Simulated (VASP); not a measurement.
# Ta2O5 (P2/m) in VASP: electric field gradients with LDA

Aim: the electric field gradients of Ta2O5 with LDA.

All numbers are computed with VASP 6.6.1; they aren't measurements. Logs are shortened: lines on timing, memory, paths and dates and some standing lists are left out, and cuts for length are marked.

### Step 1. The cell of the first run

The typed cell holds 7 atoms: a = 3.810 Å, b = 3.837 Å, c = 6.734 Å, α = 90.00°, β = 106.41°, γ = 90.00°.

### Step 2. Electric field gradients, LDA

INCAR reads:

```
  ALGO = Normal
  EDIFF = 1E-8
  ENCUT = 520
  GGA_COMPAT = False
  ISIF = 2
  ISMEAR = 0
  LASPH = True
  LCHARG = False
  LEFG = True
  LREAL = False
  LWAVE = False
  NBANDS = 35
  NELM = 120
  PREC = Accurate
  SIGMA = 0.01
```

KPOINTS reads:

```
k-points
0
Gamma
  8 8 4
```

POSCAR reads:

```
Ta2O5
1.0
    3.8100292924      0.0000000000     -0.0289520227
    0.0000000000      3.8370788211      0.0000000000
   -1.8532826802      0.0000000000      6.4741390308
Ta O
2 5
Direct
    0.6462741381      0.0000000000      0.7923884905
    0.3537258619      0.0000000000      0.2076115095
    0.6506219495      0.5000000000      0.8005408384
    0.3493780505      0.5000000000      0.1994591616
    0.1854766931      0.0000000000      0.8707376717
    0.8145233069      0.0000000000      0.1292623283
    0.5000000000      0.0000000000      0.5000000000
```

Potentials or basis: VASP PAW LDA potentials, release 64 (Ta_pv, O).

Launch:

```
$ cat potpaw_LDA.64/Ta_pv/POTCAR potpaw_LDA.64/O/POTCAR > POTCAR
$ mpirun -np 1 vasp_std > vasp.out
```

OUTCAR:

```text
EDIFF = 1E-8
   ENCUT = 520
   ISIF = 2
   ISMEAR = 0
   LASPH = True
   LREAL = False
   NELM = 120
   PREC = Accurate

 ion  position               nearest neighbor table
   1  0.646  0.000  0.792-   7 1.89   3 1.92   3 1.92   5 1.97   5 1.97   6 2.18   2 3.29   2 3.29

   2  0.354  0.000  0.208-   7 1.89   4 1.92   4 1.92   6 1.97   6 1.97   5 2.18   1 3.29   1 3.29

   3  0.651  0.500  0.801-   1 1.92   1 1.92
   4  0.349  0.500  0.199-   2 1.92   2 1.92
   5  0.185  0.000  0.871-   1 1.97   1 1.97   2 2.18
   6  0.815  0.000  0.129-   2 1.97   2 1.97   1 2.18
   7  0.500  0.000  0.500-   1 1.89   2 1.89

  LATTYP: Found a simple monoclinic cell.
 ALAT       =     3.8101392925
 B/A-ratio  =     1.0070704839
 C/A-ratio  =     1.7674357719
 COS(beta)  =    -0.2825028539

  Lattice vectors:

 A1 = (   3.8100292924,   0.0000000000,  -0.0289520227)
 A2 = (   0.0000000000,   3.8370788211,   0.0000000000)
 A3 = (  -1.8532826802,   0.0000000000,   6.4741390308)

Analysis of symmetry for initial positions (statically):
=====================================================================
 Subroutine PRICEL returns:
 Original cell was already a primitive cell.

 Routine SETGRP: Setting up the symmetry group for a
 simple monoclinic supercell.

 Subroutine GETGRP returns: Found  4 space group operations
 (whereof  4 operations were pure point group operations)
 out of a pool of  4 trial point group operations.

The static configuration has the point symmetry C_2h.

Analysis of symmetry for dynamics (positions and initial velocities):
=====================================================================
 Subroutine PRICEL returns:
 Original cell was already a primitive cell.

 Routine SETGRP: Setting up the symmetry group for a
 simple monoclinic supercell.

 Subroutine GETGRP returns: Found  4 space group operations
 (whereof  4 operations were pure point group operations)
 out of a pool of  4 trial point group operations.

The dynamic configuration has the point symmetry C_2h.

 Subroutine INISYM returns: Found  4 space group operations
 (whereof  4 operations are pure point group operations),
 and found     1 'primitive' translations

----------------------------------------------------------------------------------------

                                     Primitive cell

  volume of cell :      94.4420

  direct lattice vectors                    reciprocal lattice vectors
     3.810029292  0.000000000 -0.028952023     0.263037347  0.000000000  0.075296894
     0.000000000  3.837078821  0.000000000     0.000000000  0.260614923  0.000000000
    -1.853282680  0.000000000  6.474139031     0.001176290  0.000000000  0.154797417

  length of vectors
     3.810139293  3.837078821  6.734176481     0.273602391  0.260614923  0.154801886

  position of ions in fractional coordinates (direct lattice)
     0.646274138  0.000000000  0.792388491
     0.353725862  0.000000000  0.207611509
     0.650621949  0.500000000  0.800540838
     0.349378051  0.500000000  0.199459162
     0.185476693  0.000000000  0.870737672
     0.814523307  0.000000000  0.129262328
     0.500000000  0.000000000  0.500000000

  ion indices of the primitive-cell ions
   primitive index   ion index
                 1           1
                 2           2
                 3           3
                 4           4
                 5           5
                 6           6
                 7           7

----------------------------------------------------------------------------------------

 KPOINTS: k-points

[... 57 lines left out ...]
 SYSTEM =  unknown system
   PREC   = accura    normal or accurate (medium, high low for compatibility)
   ISTART =      0    job   : 0-new  1-cont  2-samecut
   ICHARG =      2    charge: 1-file 2-atom 10-const
   ISPIN  =      1    spin polarized calculation?
   LNONCOLLINEAR =      F non collinear calculations
   LSORBIT =      F    spin-orbit coupling
   LASPH  =      T    aspherical Exc in radial PAW
   ENCUT  =  520.0 eV  38.22 Ry    6.18 a.u.   7.08  7.13 12.52*2*pi/ulx,y,z
   NELM   =    120;   NELMIN=  2; NELMDL= -5     # of ELM steps
   EDIFF  = 0.1E-07   stopping-criterion for ELM
   LREAL  =      F    real-space projection
   EDIFFG = 0.1E-06   stopping-criterion for IOM
   NSW    =      0    number of steps for IOM
   IBRION =     -1    ionic relax: 0-MD 1-quasi-New 2-CG
   NFREE  =      0    steps in history (QN), initial steepest desc. (CG)
   ISIF   =      2    stress and relaxation
   ISYM   =      2    0-nonsym 1-usesym 2-fastsym
   POTIM  = 0.5000    time-step for ionic-motion
   TEBEG  =    0.0;   TEEND  =   0.0 temperature during run
   PSTRESS=    0.0 pullay stress
   NELECT =      52.0000    total number of electrons
   NUPDOWN=      -1.0000    fix difference up-down
   EMIN   =  10.00;   EMAX   =-10.00  energy-range for DOS
   EFERMI =   0.00;   METHOD = LEGACY
   ISMEAR =     0;   SIGMA  =   0.01  broadening in eV -4-tet -1-fermi 0-gaus
   EFERMI_NEDOS =   21; number of points for ismear=-14 and -15
   IALGO  =     38    algorithm
   IMIX   =      4    mixing-type and parameters
     AMIX     =   0.40;   BMIX     =  1.00
     AMIX_MAG =   1.60;   BMIX_MAG =  1.00
  volume/ion in A,a.u.               =      13.49        91.05
  Fermi-wavevector in a.u.,A,eV,Ry     =   1.341799  2.535633 24.496268  1.800425
  Thomas-Fermi vector in A             =   2.470004
   LORBIT       =      0    0 simple, 1 ext, 2 COOP (PROOUT), +10 PAW based schemes
   GGA     = CA    functional components
   LHFCALC =     F    Hartree Fock is set to
   AEXX    =    0.0000 exact exchange contribution
   IVDW    =     0    specifies the selected vdW correction
   LEPSILON=     F    determine dielectric tensor
   LRPA    =     F    only Hartree local field effects (RPA)
 non-spin polarized calculation
 Gauss-broadening in eV      SIGMA  =   0.01
  energy-cutoff  :      520.00
  volume of cell :       94.44
 maximum number of plane-waves:      2560
   NGX = 15   NGY = 15   NGZ = 25

 number of electron      52.0000024 magnetization

 Free energy of the ion-electron system (eV)
  ---------------------------------------------------
  ext. energy  EPLUGINS =         0.00000000
  ---------------------------------------------------
  free energy    TOTEN  =       -74.20482512 eV

  energy without entropy =      -74.20482512  energy(sigma->0) =      -74.20482512

 E-fermi :   1.0032     XC(G=0): -10.5927

 val. band max:        0.9415280507   @ k =   0.5000   0.5000   0.5000
 cond. band min:       3.0264386491   @ k =   0.0000   0.0000   0.5000
 fundamental gap:      2.0849105984
 Fermi energy:         1.0031572591

 k-point     1 :       0.0000    0.0000    0.0000
  band No.  band energies     occupation
      1     -33.4573      2.00000
      2     -33.2543      2.00000
      3     -33.1821      2.00000
      4     -33.1712      2.00000
      5     -33.0522      2.00000
      6     -33.0274      2.00000
[... 901 lines left out ...]
     34       9.4847      0.00000
     35       9.7624      0.00000

 [... further k-points ...]
[... 5 lines left out ...]
  --------------------------------------------------------------------------------------
  -------------------------------------------------------------------------------------
  Total        0.7524106      1.1338366      0.8344236      0.0000000      0.0000000     -0.0008528
  in kB       12.7643927     19.2351560     14.1557152      0.0000000      0.0000000     -0.0144682
  external PRESSURE =      15.3850880 kB  Pullay stress =       0.0000000 kB

 VOLUME and BASIS-vectors are now :
 -----------------------------------------------------------------------------
  energy-cutoff  :      520.00
  volume of cell :       94.44
      direct lattice vectors                 reciprocal lattice vectors
     3.810029292  0.000000000 -0.028952023     0.263037347  0.000000000  0.075296894
     0.000000000  3.837078821  0.000000000     0.000000000  0.260614923  0.000000000
    -1.853282680  0.000000000  6.474139031     0.001176290  0.000000000  0.154797417

 POSITION                                       TOTAL-FORCE (eV/Angst)
 -----------------------------------------------------------------------------------
      0.99380      0.00000      5.11132         0.000694     -0.000000      0.053577
      0.96294      0.00000      1.33386        -0.000694     -0.000000     -0.053577
      0.99526      1.91854      5.16398        -0.000027     -0.000000      0.006812
      0.96149      1.91854      1.28121         0.000027      0.000000     -0.006812
     -0.90705      0.00000      5.63191        -0.000688     -0.000000      0.001235
      2.86380      0.00000      0.81328         0.000688     -0.000000     -0.001235
      0.97837      0.00000      3.22259        -0.000000     -0.000000      0.000000
 -----------------------------------------------------------------------------------
    total drift:                                0.000000      0.000000     -0.000000

  FREE ENERGIE OF THE ION-ELECTRON SYSTEM (eV)
  ---------------------------------------------------
  free  energy   TOTEN  =       -74.2048251163 eV

  energy  without entropy=      -74.2048251163  energy(sigma->0) =      -74.20482512

 Electric field gradients (V/A^2)
---------------------------------------------------------------------
 ion       V_xx      V_yy      V_zz      V_xy      V_xz      V_yz
---------------------------------------------------------------------
   1     173.331  -388.318   214.986     0.000    -0.021     0.000
   2     173.331  -388.318   214.986    -0.000    -0.021    -0.000
   3       5.015    -8.831     3.816     0.000    -0.054    -0.000
   4       5.015    -8.831     3.816     0.000    -0.054     0.000
   5      33.650   -47.789    14.140     0.000    -0.129     0.000
   6      33.650   -47.789    14.140     0.000    -0.129     0.000
   7      29.431   -40.581    11.150    -0.000    -0.162    -0.000
---------------------------------------------------------------------

 Electric field gradients after diagonalization (V/A^2)
 (convention: |V_zz| > |V_xx| > |V_yy|)
----------------------------------------------------------------------
 ion       V_xx      V_yy      V_zz     asymmetry (V_yy - V_xx)/ V_zz
----------------------------------------------------------------------
   1     214.986   173.331  -388.318       0.107
   2     214.986   173.331  -388.318       0.107
   3       5.017     3.814    -8.831       0.136
   4       5.017     3.814    -8.831       0.136
   5      33.651    14.139   -47.789       0.408
   6      33.651    14.139   -47.789       0.408
   7      29.432    11.149   -40.581       0.451
----------------------------------------------------------------------

           NMR quadrupolar parameters

 Cq : quadrupolar parameter    Cq=e*Q*V_zz/h
 eta: asymmetry parameters     (V_yy - V_xx)/ V_zz
 Q  : nuclear electric quadrupole moment in mb (millibarn)
----------------------------------------------------------------------
 ion       Cq(MHz)       eta       Q (mb)
----------------------------------------------------------------------
   1      -0.939       0.107       1.000
   2      -0.939       0.107       1.000
   3      -0.021       0.136       1.000
   4      -0.021       0.136       1.000
   5      -0.116       0.408       1.000
   6      -0.116       0.408       1.000
   7      -0.098       0.451       1.000
----------------------------------------------------------------------
```

Run time: 6.4 min. Hardware: 1 thread of Oxide Virtual Turin-like, shared host; peak memory 0.3 GiB.

What came out:

- Free energy: -74.2048 eV
- Pressure: 1.5 GPa
- Largest force: 0.054 eV/Å
- Band gap on the k mesh: 2.08 eV (least direct gap 2.68 eV)
- Largest electric field gradient by atom: Ta -388.3; O -8.8, -47.8, -40.6 (each value once) V/Å²

Forces in eV/Å, atoms in the order of the input:
```
Ta   0.001  0.000  0.054
Ta  -0.001  0.000 -0.054
O    0.000  0.000  0.007
O    0.000  0.000 -0.007
O   -0.001  0.000  0.001
O    0.001  0.000 -0.001
O    0.000  0.000  0.000
```

Levels at points of the mesh, in eV from the valence-band top:
```tsv
k point	band 23	band 24	band 25	band 26	band 27	band 28	band 29	band 30
(0.00, 0.00, 0.00)	-0.90	-0.84	-0.62	-0.56	2.12	2.57	2.77	4.32
(0.50, 0.00, 0.00)	-1.12	-1.10	-0.97	-0.78	2.47	3.11	4.01	4.69
(0.00, 0.50, 0.00)	-2.43	-1.83	-1.72	-0.32	4.33	5.54	5.76	5.82
(0.50, 0.50, 0.00)	-2.01	-0.67	-0.11	0.00	3.19	5.08	5.66	6.28
(0.00, 0.00, 0.50)	-0.92	-0.90	-0.80	-0.71	2.08	2.62	2.72	4.15
(0.50, 0.00, 0.50)	-1.12	-1.09	-0.97	-0.78	2.48	3.11	4.01	4.69
(0.00, 0.50, 0.50)	-2.31	-1.89	-1.40	-0.32	4.15	5.52	5.54	5.79
(0.50, 0.50, 0.50)	-2.01	-0.68	-0.11	0.00	3.19	5.08	5.66	6.28
```

Electric field gradients, principal values (V/Å²):
```csv
atom,least,middle,greatest (by size)
1 Ta,173.331,214.986,-388.318
2 Ta,173.331,214.986,-388.318
3 O,3.814,5.017,-8.831
4 O,3.814,5.017,-8.831
5 O,14.139,33.651,-47.789
6 O,14.139,33.651,-47.789
7 O,11.149,29.432,-40.581
```

Caveat: without QUAD_EFG the Cq values of the log hold for a quadrupole moment of 1 mb, not for the nuclei; spin-orbit coupling is left out, which moves the levels of the heavy elements.
